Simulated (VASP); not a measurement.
# HfS2 in VASP: further runs

HfS2 is run at these levels: PBE+D3(BJ); tasks: single point.

Everything below comes from runs of VASP 6.6.1. Logs are shortened: lines on timing, memory, paths and dates and some standing lists are left out, and cuts for length are marked.

## Step 1: The cell of the first run

The cell holds a slab with vacuum, 6 atoms: a = 3.618 Å, b = 3.618 Å, c = 23.322 Å, α = 90.00°, β = 90.00°, γ = 120.00°.

## Step 2: Single point, PBE+D3(BJ) (layers slid over each other)

INCAR reads:

```
SYSTEM = HfS2
PREC = Accurate ; ENCUT = 400
EDIFF = 1E-6 ; ISMEAR = 0
SIGMA = 0.05 ; LREAL = .FALSE.
LASPH = .TRUE. ; NELM = 120
ALGO = Normal ; ISIF = 2
LWAVE = .FALSE. ; LCHARG = .FALSE.
LDIPOL = .TRUE. ; IDIPOL = 3
DIPOL = 0.5 0.5 0.381 ; GGA = PE
IVDW = 12 ; NBANDS = 31
GGA_COMPAT = .FALSE. ; NELMDL = -8
```

KPOINTS reads:

```
Automatic mesh
0
G
  9 9 1
  0 0 0
```

POSCAR reads:

```
HfS2
1.0
    3.6184391131      0.0000000000      0.0000000000
   -1.8092195565      3.1336601940      0.0000000000
    0.0000000000      0.0000000000     23.3221817532
Hf S
2 4
Direct
    0.0000000000      0.0000000000      0.2553597044
    0.0000000000      0.0000000000      0.5062406442
    0.3333333333      0.6666666667      0.3177700506
    0.6666666667      0.3333333333      0.1929493582
    0.3333333333      0.6666666667      0.5686509904
    0.6666666667      0.3333333333      0.4438302980
```

Potentials or basis: VASP PAW PBE potentials, release 64 (Hf_pv, S).

On the command line:

```console
> cat potpaw_PBE.64/Hf_pv/POTCAR potpaw_PBE.64/S/POTCAR > POTCAR
> mpirun -np 1 vasp_std > vasp.out
```

OUTCAR:

```text
SYSTEM = HfS2
   PREC = Accurate
   ENCUT = 400
   EDIFF = 1E-6
   ISMEAR = 0
   LREAL = .FALSE.
   LASPH = .TRUE.
   NELM = 120
   ISIF = 2
   GGA = PE
   IVDW = 12
   NELMDL = -8
 IVDW          = 12

 ion  position               nearest neighbor table
   1  0.000  0.000  0.255-   3 2.55   4 2.55   3 2.55   4 2.55   4 2.55   3 2.55
   2  0.000  0.000  0.506-   6 2.55   5 2.55   6 2.55   5 2.55   6 2.55   5 2.55
   3  0.333  0.667  0.318-   1 2.55   1 2.55   1 2.55
   4  0.667  0.333  0.193-   1 2.55   1 2.55   1 2.55
   5  0.333  0.667  0.569-   2 2.55   2 2.55   2 2.55
   6  0.667  0.333  0.444-   2 2.55   2 2.55   2 2.55

  LATTYP: Found a hexagonal cell.
 ALAT       =     3.6184391131
 C/A-ratio  =     6.4453707867

  Lattice vectors:

 A1 = (   3.6184391131,   0.0000000000,   0.0000000000)
 A2 = (  -1.8092195565,   3.1336601940,   0.0000000000)
 A3 = (   0.0000000000,   0.0000000000,  23.3221817532)

Analysis of symmetry for initial positions (statically):
=====================================================================
 Subroutine PRICEL returns:
 Original cell was already a primitive cell.

 Routine SETGRP: Setting up the symmetry group for a
 hexagonal supercell.

 Subroutine GETGRP returns: Found 12 space group operations
 (whereof  6 operations were pure point group operations)
 out of a pool of 24 trial point group operations.

The static configuration has the point symmetry C_3v.
 The point group associated with its full space group is D_3d.

Analysis of symmetry for dynamics (positions and initial velocities):
=====================================================================
 Subroutine PRICEL returns:
 Original cell was already a primitive cell.

 Routine SETGRP: Setting up the symmetry group for a
 hexagonal supercell.

 Subroutine GETGRP returns: Found 12 space group operations
 (whereof  6 operations were pure point group operations)
 out of a pool of 24 trial point group operations.

The dynamic configuration has the point symmetry C_3v.
 The point group associated with its full space group is D_3d.

 Subroutine INISYM returns: Found 12 space group operations
 (whereof  6 operations are pure point group operations),
 and found     1 'primitive' translations

----------------------------------------------------------------------------------------

                                     Primitive cell

  volume of cell :     264.4493

  direct lattice vectors                    reciprocal lattice vectors
     3.618439113  0.000000000  0.000000000     0.276362257  0.159557823  0.000000000
    -1.809219556  3.133660194  0.000000000     0.000000000  0.319115647  0.000000000
     0.000000000  0.000000000 23.322181753     0.000000000  0.000000000  0.042877635

  length of vectors
     3.618439113  3.618439113 23.322181753     0.319115647  0.319115647  0.042877635

  position of ions in fractional coordinates (direct lattice)
     0.000000000  0.000000000  0.255359704
     0.000000000  0.000000000  0.506240644
     0.333333333  0.666666667  0.317770051
     0.666666667  0.333333333  0.192949358
     0.333333333  0.666666667  0.568650990
     0.666666667  0.333333333  0.443830298

  ion indices of the primitive-cell ions
   primitive index   ion index
                 1           1
                 2           2
                 3           3
                 4           4
                 5           5
                 6           6

----------------------------------------------------------------------------------------

 KPOINTS: Automatic mesh

Automatic generation of k-mesh.
 Grid dimensions read from file:
 generate k-points for:    9    9    1

 Generating k-lattice:

  Cartesian coordinates                     Fractional coordinates (reciprocal lattice)
     0.030706917  0.017728647  0.000000000     0.111111111 -0.000000000  0.000000000
     0.000000000  0.035457294  0.000000000     0.000000000  0.111111111  0.000000000
     0.000000000  0.000000000  0.042877635     0.000000000  0.000000000  1.000000000

  Length of vectors
     0.035457294  0.035457294  0.042877635

  Shift w.r.t. Gamma in fractional coordinates (k-lattice)
     0.000000000  0.000000000  0.000000000

 Subroutine IBZKPT returns following result:
 ===========================================

 Found     12 irreducible k-points:

 Following reciprocal coordinates:
            Coordinates               Weight
  0.000000  0.000000  0.000000      1.000000
  0.111111 -0.000000  0.000000      6.000000
  0.222222  0.000000  0.000000      6.000000
  0.333333  0.000000  0.000000      6.000000
  0.444444  0.000000  0.000000      6.000000
  0.111111  0.111111  0.000000      6.000000
  0.222222  0.111111  0.000000     12.000000
  0.333333  0.111111  0.000000     12.000000
  0.444444  0.111111  0.000000      6.000000
  0.222222  0.222222  0.000000      6.000000
  0.333333  0.222222  0.000000     12.000000
  0.333333  0.333333  0.000000      2.000000
   k-points           NKPTS =     12   k-points in BZ     NKDIM =     12   number of bands    NBANDS=     31
   number of dos      NEDOS =    301   number of ions     NIONS =      6
   total plane-waves  NPLWV =  92160
   dimension x,y,z NGX =    24 NGY =   24 NGZ =  160
   dimension x,y,z NGXF=    48 NGYF=   48 NGZF=  320
   ions per type =               2   4
   NGX,Y,Z   is equivalent  to a cutoff of  11.03, 11.03, 11.41 a.u.
   NGXF,Y,Z  is equivalent  to a cutoff of  22.05, 22.05, 22.81 a.u.
 SYSTEM =  HfS2
   PREC   = accura    normal or accurate (medium, high low for compatibility)
   ISTART =      0    job   : 0-new  1-cont  2-samecut
   ICHARG =      2    charge: 1-file 2-atom 10-const
   ISPIN  =      1    spin polarized calculation?
   LNONCOLLINEAR =      F non collinear calculations
   LSORBIT =      F    spin-orbit coupling
   LASPH  =      T    aspherical Exc in radial PAW
   ENCUT  =  400.0 eV  29.40 Ry    5.42 a.u.   5.90  5.90 38.03*2*pi/ulx,y,z
   NELM   =    120;   NELMIN=  2; NELMDL= -8     # of ELM steps
   EDIFF  = 0.1E-05   stopping-criterion for ELM
   LREAL  =      F    real-space projection
   EDIFFG = 0.1E-04   stopping-criterion for IOM
   NSW    =      0    number of steps for IOM
   IBRION =     -1    ionic relax: 0-MD 1-quasi-New 2-CG
   NFREE  =      0    steps in history (QN), initial steepest desc. (CG)
   ISIF   =      2    stress and relaxation
   ISYM   =      2    0-nonsym 1-usesym 2-fastsym
   POTIM  = 0.5000    time-step for ionic-motion
   TEBEG  =    0.0;   TEEND  =   0.0 temperature during run
   PSTRESS=    0.0 pullay stress
   NELECT =      44.0000    total number of electrons
   NUPDOWN=      -1.0000    fix difference up-down
   EMIN   =  10.00;   EMAX   =-10.00  energy-range for DOS
   EFERMI =   0.00;   METHOD = LEGACY
   ISMEAR =     0;   SIGMA  =   0.05  broadening in eV -4-tet -1-fermi 0-gaus
   EFERMI_NEDOS =   21; number of points for ismear=-14 and -15
   IALGO  =     38    algorithm
   IMIX   =      4    mixing-type and parameters
     AMIX     =   0.40;   BMIX     =  1.00
     AMIX_MAG =   1.60;   BMIX_MAG =  1.00
  volume/ion in A,a.u.               =      44.07       297.43
  Fermi-wavevector in a.u.,A,eV,Ry     =   0.900420  1.701546 11.030998  0.810755
  Thomas-Fermi vector in A             =   2.023375
   LORBIT       =      0    0 simple, 1 ext, 2 COOP (PROOUT), +10 PAW based schemes
   GGA     = PE    functional components
   LHFCALC =     F    Hartree Fock is set to
   AEXX    =    0.0000 exact exchange contribution
   IVDW    =    12    specifies the selected vdW correction
   LEPSILON=     F    determine dielectric tensor
   LRPA    =     F    only Hartree local field effects (RPA)
 non-spin polarized calculation
 Gauss-broadening in eV      SIGMA  =   0.05
  energy-cutoff  :      400.00
  volume of cell :      264.45
 maximum number of plane-waves:      4828
 NGX is ok and might be reduce to    24
   NGX = 11   NGY = 11   NGZ = 77

 dipolmoment           0.000000      0.000000      0.000043 electrons x Angstroem

 number of electron      44.0000007 magnetization

 dipolmoment           0.000000      0.000000     -0.000012 electrons x Angstroem

 Free energy of the ion-electron system (eV)
  ---------------------------------------------------
  ext. energy  EPLUGINS =         0.00000000
  ---------------------------------------------------
  free energy    TOTEN  =       -45.80069641 eV

  energy without entropy =      -45.80069641  energy(sigma->0) =      -45.80069641

 E-fermi :  -1.1965     XC(G=0):  -5.2797

 val. band max:       -1.5009833313   @ k =   0.0000   0.0000   0.0000
 cond. band min:      -0.3166133797   @ k =   0.4444   0.0000   0.0000
 fundamental gap:      1.1843699516
 Fermi energy:        -1.1964658551

 k-point     1 :       0.0000    0.0000    0.0000
  band No.  band energies     occupation
      1     -32.1713      2.00000
      2     -32.1712      2.00000
      3     -32.0586      2.00000
      4     -32.0586      2.00000
      5     -32.0586      2.00000
      6     -32.0586      2.00000
[... 23 lines left out ...]
     30       4.0524      0.00000
     31       4.1843      0.00000

 k-point     2 :       0.1111   -0.0000    0.0000
  band No.  band energies     occupation
      1     -32.1668      2.00000
      2     -32.1667      2.00000
      3     -32.0821      2.00000
      4     -32.0821      2.00000
      5     -32.0639      2.00000
      6     -32.0639      2.00000
[... 23 lines left out ...]
     30       3.6699      0.00000
     31       3.9785      0.00000

 k-point     3 :       0.2222    0.0000    0.0000
  band No.  band energies     occupation
      1     -32.1558      2.00000
      2     -32.1557      2.00000
      3     -32.1406      2.00000
      4     -32.1405      2.00000
      5     -32.0773      2.00000
      6     -32.0772      2.00000
[... 23 lines left out ...]
     30       3.6723      0.00000
     31       4.0048      0.00000

 k-point     4 :       0.3333    0.0000    0.0000
  band No.  band energies     occupation
      1     -32.2074      2.00000
      2     -32.2074      2.00000
      3     -32.1418      2.00000
      4     -32.1417      2.00000
      5     -32.0924      2.00000
      6     -32.0923      2.00000
[... 23 lines left out ...]
     30       4.2784      0.00000
     31       4.5279      0.00000

 k-point     5 :       0.4444    0.0000    0.0000
  band No.  band energies     occupation
      1     -32.2499      2.00000
      2     -32.2498      2.00000
      3     -32.1332      2.00000
      4     -32.1331      2.00000
      5     -32.1022      2.00000
      6     -32.1022      2.00000
[... 23 lines left out ...]
     30       4.5274      0.00000
     31       4.8651      0.00000

 k-point     6 :       0.1111    0.1111    0.0000
  band No.  band energies     occupation
      1     -32.1588      2.00000
      2     -32.1587      2.00000
      3     -32.1213      2.00000
      4     -32.1212      2.00000
      5     -32.0753      2.00000
      6     -32.0753      2.00000
[... 23 lines left out ...]
     30       3.6931      0.00000
     31       3.7808      0.00000

 k-point     7 :       0.2222    0.1111    0.0000
  band No.  band energies     occupation
      1     -32.1789      2.00000
      2     -32.1788      2.00000
      3     -32.1464      2.00000
      4     -32.1463      2.00000
      5     -32.0944      2.00000
      6     -32.0943      2.00000
[... 23 lines left out ...]
     30       3.7582      0.00000
     31       4.0621      0.00000

 k-point     8 :       0.3333    0.1111    0.0000
  band No.  band energies     occupation
      1     -32.2285      2.00000
      2     -32.2285      2.00000
      3     -32.1355      2.00000
      4     -32.1354      2.00000
      5     -32.1115      2.00000
      6     -32.1114      2.00000
[... 23 lines left out ...]
     30       4.0872      0.00000
     31       4.9684      0.00000

 k-point     9 :       0.4444    0.1111    0.0000
  band No.  band energies     occupation
      1     -32.2479      2.00000
      2     -32.2479      2.00000
      3     -32.1310      2.00000
      4     -32.1309      2.00000
      5     -32.1184      2.00000
      6     -32.1183      2.00000
[... 23 lines left out ...]
     30       4.3785      0.00000
     31       4.8027      0.00000

 k-point    10 :       0.2222    0.2222    0.0000
  band No.  band energies     occupation
      1     -32.2101      2.00000
      2     -32.2100      2.00000
      3     -32.1375      2.00000
      4     -32.1374      2.00000
      5     -32.1242      2.00000
      6     -32.1242      2.00000
[... 23 lines left out ...]
     30       3.7902      0.00000
     31       4.8709      0.00000

 k-point    11 :       0.3333    0.2222    0.0000
  band No.  band energies     occupation
      1     -32.2248      2.00000
      2     -32.2247      2.00000
      3     -32.1513      2.00000
      4     -32.1512      2.00000
      5     -32.1296      2.00000
      6     -32.1295      2.00000
[... 23 lines left out ...]
     30       4.0410      0.00000
     31       4.9788      0.00000

 k-point    12 :       0.3333    0.3333    0.0000
  band No.  band energies     occupation
      1     -32.1950      2.00000
      2     -32.1950      2.00000
      3     -32.1950      2.00000
      4     -32.1949      2.00000
      5     -32.1275      2.00000
      6     -32.1275      2.00000
[... 23 lines left out ...]
     30       4.3271      0.00000
     31       4.6667      0.00000

------------------------ aborting loop because EDIFF is reached ----------------------------------------

 vacuum level on the upper side and lower side of the slab       (xc-potential included)        -0.205        -0.208

 Edisp (eV)   -1.67287

 E8    (eV) :    -0.7437

  FORCE on cell =-STRESS in cart. coord.  units (eV):
  Direction    XX          YY          ZZ          XY          YZ          ZX
  --------------------------------------------------------------------------------------
  -------------------------------------------------------------------------------------
  Total      -0.82444    -0.82444    -0.69256    -0.00000     0.00000     0.00000
  in kB      -4.99491    -4.99491    -4.19589    -0.00000     0.00000     0.00000
  external pressure =       -4.73 kB  Pullay stress =        0.00 kB

 VOLUME and BASIS-vectors are now :
 -----------------------------------------------------------------------------
  energy-cutoff  :      400.00
  volume of cell :      264.45
      direct lattice vectors                 reciprocal lattice vectors
     3.618439113  0.000000000  0.000000000     0.276362257  0.159557823  0.000000000
    -1.809219556  3.133660194  0.000000000     0.000000000  0.319115647  0.000000000
     0.000000000  0.000000000 23.322181753     0.000000000  0.000000000  0.042877635

 POSITION                                       TOTAL-FORCE (eV/Angst)
 -----------------------------------------------------------------------------------
      0.00000      0.00000      5.95555        -0.000000      0.000000      0.033842
      0.00000      0.00000     11.80664        -0.000000     -0.000000     -0.033842
     -0.00000      2.08911      7.41109         0.000000     -0.000000     -0.081997
      1.80922      1.04455      4.50000         0.000000     -0.000000      0.076276
     -0.00000      2.08911     13.26218        -0.000000      0.000000     -0.076276
      1.80922      1.04455     10.35109        -0.000000      0.000000      0.081997
 -----------------------------------------------------------------------------------
    total drift:                                0.000000     -0.000000     -0.000408

  FREE ENERGIE OF THE ION-ELECTRON SYSTEM (eV)
  ---------------------------------------------------
  free  energy   TOTEN  =       -47.4735709308 eV

  energy  without entropy=      -47.4735709308  energy(sigma->0) =      -47.47357093

 vacuum level on the upper side and lower side of the slab         4.689         4.686
```

Wall time 92 s (1 thread of Intel Xeon 8481C, shared host); peak memory 0.3 GiB.

What came out:

- Free energy: -47.4736 eV
- Largest force: 0.082 eV/Å
- Band gap on the k mesh: 1.18 eV (least direct gap 2.04 eV)
- Dispersion energy per atom: -0.279 eV

Forces in eV/Å, atoms in the order of the input:
```
Hf   0.000  0.000  0.034
Hf   0.000  0.000 -0.034
S    0.000  0.000 -0.082
S    0.000  0.000  0.076
S    0.000  0.000 -0.076
S    0.000  0.000  0.082
```

Caveat: the cell differs from its parent crystal (layers slid over each other); spin-orbit coupling is left out, which moves the levels of the heavy elements.

[end of part 1 of 2]
